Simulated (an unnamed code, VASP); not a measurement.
## One calculation of Zn2PtF6, two programs

```
CELL_PARAMETERS angstrom
0.00000 4.04701 4.04701
4.04701 0.00000 4.04701
4.04701 4.04701 0.00000
ATOMIC_POSITIONS crystal
Zn 0.25000 0.25000 0.25000
Zn 0.75000 0.75000 0.75000
Pt 0.00000 0.00000 0.00000
F 0.24166 0.75834 0.24166
F 0.24166 0.75834 0.75834
F 0.75834 0.75834 0.24166
F 0.75834 0.24166 0.24166
F 0.24166 0.24166 0.75834
F 0.75834 0.24166 0.75834
```

Change from the starting cell: species swapped into the K2PtBr6 type (Fm-3m, No. 225).

Alike in both runs: functional PBE; k mesh 4 × 4 × 4; occupations gaussian, width 0.1 eV; no spin polarisation.

The unnamed code relaxed the structure, and its values are those at the end. VASP's run is a single point on that final structure, the one shown.

|  | VASP | unnamed code |
| --- | --- | --- |
| version | VASP 6.6.1 | unnamed code |
| potentials or method | VASP PAW PBE potentials, release 64 (Zn, Pt_sv_GW, F_h) | scalar-relativistic, plane waves, PAW |
| plane-wave cutoff (eV) | 1350 | 420 |
| valence electrons in the cell | 84 | 84 |

|  | VASP | unnamed code | unnamed code less VASP |
| --- | --- | --- | --- |
| gap on the k mesh at the Fermi level (eV) | none | none | - |
| pressure (GPa) | -0.1 | 0.2 | +0.30 |
| rms of the force components (eV/Å) | 0.016 | 0.001 | -0.0155 |

A gap of «none» marks a metal or a gap that the smearing closes. With one functional, cell and mesh, what is left measures potentials, basis and numerics.

Spin-orbit coupling is off throughout.

How long it took:

|  | unnamed code | VASP |
| --- | --- | --- |
| wall time | 26 s | not given |
| run on | 1 thread | 1 core |
| processor | Arm Neoverse V2 | AMD EPYC 7R13 (Zen 3) |
| launch command | `dft run input.yaml --threads 1 --pin off --max-ram 2048MiB --backend cpu --events-out ev --progress --plain --runs-dir out` | `mpirun -np 1 vasp_std > vasp.out` |

Each time is that of a single run on a host shared with other jobs, which can slow it. The unnamed code's time covers its whole relaxation, of 8 steps. The unnamed code was a development build. These times show the scale of the cost.
